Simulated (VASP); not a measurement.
Write the native input for VASP 6.6.1 that does the following.

```
Task                   : relaxation of cell and atoms
Functional             : PBE
Potentials or basis    : VASP PAW PBE potentials, release 64 (Y_sv, Zn, Tl_d, Sn_d)
Cutoff                 : 600 eV
k mesh                 : 4 × 4 × 2
Occupations            : gaussian, width 0.1 eV
Spin                   : no spin polarisation
Dipole correction      : no
Further INCAR settings : ALGO = Normal; EDIFF = 1e-07; IBRION = 2; EDIFFG = -0.04; NSW = 90; ISIF = 3
```

The structure of Y5Tl2ZnSn lies in POSCAR:

```
Y5Tl2ZnSn
1.0
    4.6429557800      0.0000000000      0.0000000000
    0.0000000000      4.6429557800      0.0000000000
    0.0000000000      0.0000000000      9.0984272400
Y Zn Tl Sn
5 1 2 1
Direct
    0.0000000000      0.0000000000      0.0000000000
    0.0000000000      0.5000000000      0.6924269800
    0.5000000000      0.0000000000      0.6924269800
    0.0000000000      0.5000000000      0.3075730200
    0.5000000000      0.0000000000      0.3075730200
    0.5000000000      0.5000000000      0.5000000000
    0.0000000000      0.0000000000      0.7394909900
    0.0000000000      0.0000000000      0.2605090100
    0.5000000000      0.5000000000      0.0000000000
```

The cell was generated, and may not be a known phase.

The input as run:

INCAR

```
SYSTEM = Y5Tl2ZnSn
  PREC = Accurate
  ENCUT = 600
  EDIFF = 1E-7
  ISMEAR = 0
  SIGMA = 0.1
  LREAL = .FALSE.
  LASPH = .TRUE.
  NELM = 100
  ALGO = Normal
  ISIF = 3
  LWAVE = .FALSE.
  LCHARG = .FALSE.
  GGA = PE
  IBRION = 2
  NSW = 90
  EDIFFG = -0.04
```

KPOINTS

```
regular mesh
0
G
  4 4 2
  0 0 0
```

Potentials or basis: VASP PAW PBE potentials, release 64 (Y_sv, Zn, Tl_d, Sn_d).

The run is started by

```console
$ cat potpaw_PBE.64/Y_sv/POTCAR potpaw_PBE.64/Zn/POTCAR potpaw_PBE.64/Tl_d/POTCAR potpaw_PBE.64/Sn_d/POTCAR > POTCAR
$ mpirun -np 1 vasp_std > vasp.out
```

It gave:

| Quantity | Value |
| --- | --- |
| Relaxed volume | 31.51 Å³/atom |
| Relaxed cell | a = 5.659 Å, b = 5.659 Å, c = 8.856 Å, α = 90.00°, β = 90.00°, γ = 90.00° |
| Space group after relaxing (to 0.1 Å) | P4/mmm (No. 123) |
| Energy gained by relaxing | 2205.5 meV/atom |
| Ionic steps | 40 |
| Pressure after relaxing | 0.0 GPa |
| Largest force after relaxing | 0.007 eV/Å |
| Band gap on the k mesh | zero (an odd number of electrons rules out a gap without spin polarisation) |

Caveat: the volume moved by over 15 % at a fixed basis, so the end points are rough; spin-orbit coupling is left out, which moves the levels of the heavy elements.

Wall time 89 min on 1 thread of Intel(R) Xeon(R) 6975P-C (Granite Rapids), with other jobs on the host, peak memory 0.53 GiB.
